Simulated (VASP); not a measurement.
# TiAl (P-6m2) in VASP: a series of runs, part 2 of 2

VASP 6.6.1. Earlier steps stand in the parts before.

## 3. Single point, r2SCAN

Input file POSCAR:

```
TiAl
1.0
    2.7776009532      0.0000000000      0.0000000000
   -1.3888004766      2.4054729871      0.0000000000
    0.0000000000      0.0000000000      4.9849757086
Ti Al
1 1
Direct
    0.0000000000      0.0000000000      0.0000000000
    0.3333333333      0.6666666667      0.5000000000
```

Input file INCAR.step1:

```
ALGO = Normal ; EDIFF = 1E-4
ENCUT = 520 ; GGA = PE
ISMEAR = 0 ; LASPH = True
LCHARG = False ; LREAL = False
LWAVE = True ; NBANDS = 14
NELM = 100 ; PREC = Accurate
SIGMA = 0.15
```

Input file INCAR.step2:

```
ALGO = Normal ; EDIFF = 1E-6
ENCUT = 520 ; ISIF = 2
ISMEAR = 0 ; ISTART = 1
LASPH = True ; LCHARG = False
LMIXTAU = True ; LREAL = False
LWAVE = False ; METAGGA = R2SCAN
NBANDS = 14 ; NELM = 100
PREC = Accurate ; SIGMA = 0.15
```

Input file KPOINTS:

```
k-points
0
Gamma
  24 24 12
```

Potentials or basis: VASP PAW PBE potentials, release 64 (Ti_sv, Al).

On the command line:

```sh
> cat potpaw_PBE.64/Ti_sv/POTCAR potpaw_PBE.64/Al/POTCAR > POTCAR
> cp INCAR.step1 INCAR
> mpirun -np 1 vasp_std > vasp.out
> cp INCAR.step2 INCAR
> mpirun -np 1 vasp_std > vasp.out
```

OUTCAR:

```text
EDIFF = 1E-6
   ENCUT = 520
   ISIF = 2
   ISMEAR = 0
   ISTART = 1
   LASPH = True
   LREAL = False
   METAGGA = R2SCAN
   NELM = 100
   PREC = Accurate

 ion  position               nearest neighbor table
   1  0.000  0.000  0.000-   2 2.96   2 2.96   2 2.96   2 2.96   2 2.96   2 2.96
   2  0.333  0.667  0.500-   1 2.96   1 2.96   1 2.96   1 2.96   1 2.96   1 2.96

  LATTYP: Found a hexagonal cell.
 ALAT       =     2.7776009532
 C/A-ratio  =     1.7947055004

  Lattice vectors:

 A1 = (   2.7776009532,   0.0000000000,   0.0000000000)
 A2 = (  -1.3888004766,   2.4054729871,   0.0000000000)
 A3 = (   0.0000000000,   0.0000000000,   4.9849757086)

Analysis of symmetry for initial positions (statically):
=====================================================================
 Subroutine PRICEL returns:
 Original cell was already a primitive cell.

 Routine SETGRP: Setting up the symmetry group for a
 hexagonal supercell.

 Subroutine GETGRP returns: Found 12 space group operations
 (whereof 12 operations were pure point group operations)
 out of a pool of 24 trial point group operations.

The static configuration has the point symmetry D_3h.

Analysis of symmetry for dynamics (positions and initial velocities):
=====================================================================
 Subroutine PRICEL returns:
 Original cell was already a primitive cell.

 Routine SETGRP: Setting up the symmetry group for a
 hexagonal supercell.

 Subroutine GETGRP returns: Found 12 space group operations
 (whereof 12 operations were pure point group operations)
 out of a pool of 24 trial point group operations.

The dynamic configuration has the point symmetry D_3h.

 Subroutine INISYM returns: Found 12 space group operations
 (whereof 12 operations are pure point group operations),
 and found     1 'primitive' translations

----------------------------------------------------------------------------------------

                                     Primitive cell

[... 120 lines left out ...]
   LRPA    =     F    only Hartree local field effects (RPA)
 non-spin polarized calculation
 Gauss-broadening in eV      SIGMA  =   0.15
  energy-cutoff  :      520.00
  volume of cell :       33.31
 maximum number of plane-waves:       909
 NGX is ok and might be reduce to    24

 number of electron      14.9999995 magnetization

 Free energy of the ion-electron system (eV)
  ---------------------------------------------------
  ext. energy  EPLUGINS =         0.00000000
  ---------------------------------------------------
  free energy    TOTEN  =       -20.11617174 eV

  energy without entropy =      -20.09634906  energy(sigma->0) =      -20.10626040

 E-fermi :   7.9733     XC(G=0): -11.7340

 val. band max:        7.9719418650   @ k =   0.3750   0.1250   0.5000
 cond. band min:       7.9741401321   @ k =   0.3333   0.0417   0.3333
 fundamental gap:      0.0021982671
 Fermi energy:         7.9733079069

 k-point     1 :       0.0000    0.0000    0.0000
  band No.  band energies     occupation
      1     -50.9290      2.00000
      2     -26.2101      2.00000
      3     -25.6584      2.00000
      4     -25.6584      2.00000
      5      -1.7641      2.00000
      6       5.0436      2.00000
      7       5.0754      2.00000
      8       9.3927      0.00000
      9       9.3927      0.00000
     10      10.9966      0.00000
     11      11.2712      0.00000
     12      11.2712      0.00000
     13      22.4985      0.00000
     14      22.4985      0.00000
[... 377 lines left out ...]
      1     -50.7841      2.00000
      2     -26.4532      2.00000
      3     -26.0785      2.00000
      4     -25.8477      2.00000
      5       3.9738      2.00000
      6       5.3671      2.00000
      7       6.3143      2.00000
      8       6.7235      2.00000
      9      10.4006      0.00000
     10      11.8097      0.00000
     11      11.9344      0.00000
     12      12.1976      0.00000
     13      13.3662      0.00000
     14      15.9648      0.00000

 [... further k-points ...]

------------------------ aborting loop because EDIFF is reached ----------------------------------------

  FORCE on cell =-STRESS in cart. coord.  units (eV):
  Direction    XX          YY          ZZ          XY          YZ          ZX
  --------------------------------------------------------------------------------------
  -------------------------------------------------------------------------------------
  Total        1.0670704      1.0670704     -2.7966402     -0.0000000      0.0000000      0.0000000
  in kB       51.3298837     51.3298837   -134.5283460     -0.0000000      0.0000000      0.0000000
  external PRESSURE =     -10.6228595 kB  Pullay stress =       0.0000000 kB

 VOLUME and BASIS-vectors are now :
 -----------------------------------------------------------------------------
  energy-cutoff  :      520.00
  volume of cell :       33.31
      direct lattice vectors                 reciprocal lattice vectors
     2.777600953  0.000000000  0.000000000     0.360022918  0.207859329  0.000000000
    -1.388800477  2.405472987  0.000000000     0.000000000  0.415718657  0.000000000
     0.000000000  0.000000000  4.984975709     0.000000000  0.000000000  0.200602783

 POSITION                                       TOTAL-FORCE (eV/Angst)
 -----------------------------------------------------------------------------------
      0.00000      0.00000      0.00000         0.000000      0.000000      0.000000
     -0.00000      1.60365      2.49249        -0.000000      0.000000      0.000000
 -----------------------------------------------------------------------------------
    total drift:                                0.000002     -0.000001      0.000000

  FREE ENERGIE OF THE ION-ELECTRON SYSTEM (eV)
  ---------------------------------------------------
  free  energy   TOTEN  =       -20.1161717374 eV

  energy  without entropy=      -20.0963490585  energy(sigma->0) =      -20.10626040
```

OSZICAR.step1:

```text
N       E                     dE             d eps       ncg     rms          rms(c)
DAV:   1     0.101610337660E+03    0.10161E+03   -0.71112E+03 11980   0.108E+03
DAV:   2    -0.718257678822E+01   -0.10879E+03   -0.10446E+03 12490   0.301E+02
DAV:   3    -0.130924927845E+02   -0.59099E+01   -0.57707E+01 18174   0.668E+01
DAV:   4    -0.132634369025E+02   -0.17094E+00   -0.17071E+00 13716   0.102E+01
DAV:   5    -0.132695574721E+02   -0.61206E-02   -0.61201E-02 17856   0.182E+00    0.896E+00
DAV:   6    -0.123171804037E+02    0.95238E+00   -0.49367E+00 14034   0.280E+01    0.387E+00
DAV:   7    -0.119995462202E+02    0.31763E+00   -0.70375E-01 13386   0.974E+00    0.210E+00
DAV:   8    -0.119761935034E+02    0.23353E-01   -0.16641E-01 13288   0.474E+00    0.767E-01
DAV:   9    -0.119757833984E+02    0.41011E-03   -0.34012E-02 13768   0.265E+00    0.341E-01
DAV:  10    -0.119745068180E+02    0.12766E-02   -0.60473E-03 13662   0.994E-01    0.655E-02
DAV:  11    -0.119745184131E+02   -0.11595E-04   -0.39029E-04 14364   0.180E-01
   1 F= -.11974518E+02 E0= -.11963011E+02  d E =-.230149E-01
```

Wall time 14 min (1 thread of Intel Xeon 8259CL, shared host); peak memory 0.34 GiB.

What came out:

* Free energy: -20.1162 eV
* Pressure: -1.1 GPa
* Band gap on the k mesh: zero (an odd number of electrons rules out a gap without spin polarisation)

Levels at points of the mesh, in eV from the Fermi level:
```tsv
k point	band 5	band 6	band 7	band 8	band 9	band 10
(0.00, 0.00, 0.00)	-9.74	-2.93	-2.90	1.42	1.42	3.02
(0.50, 0.00, 0.00)	-3.86	-2.80	-1.68	-1.30	2.57	3.83
(0.00, 0.00, 0.50)	-9.05	-5.87	-1.05	1.42	1.42	3.26
(0.50, 0.00, 0.50)	-3.74	-2.71	-2.06	0.58	0.91	2.44
```

Caveat: the stress differs along the axes, from -13 to 5 GPa; the PAW data sets were made with another functional, which shifts forces and pressure a little.
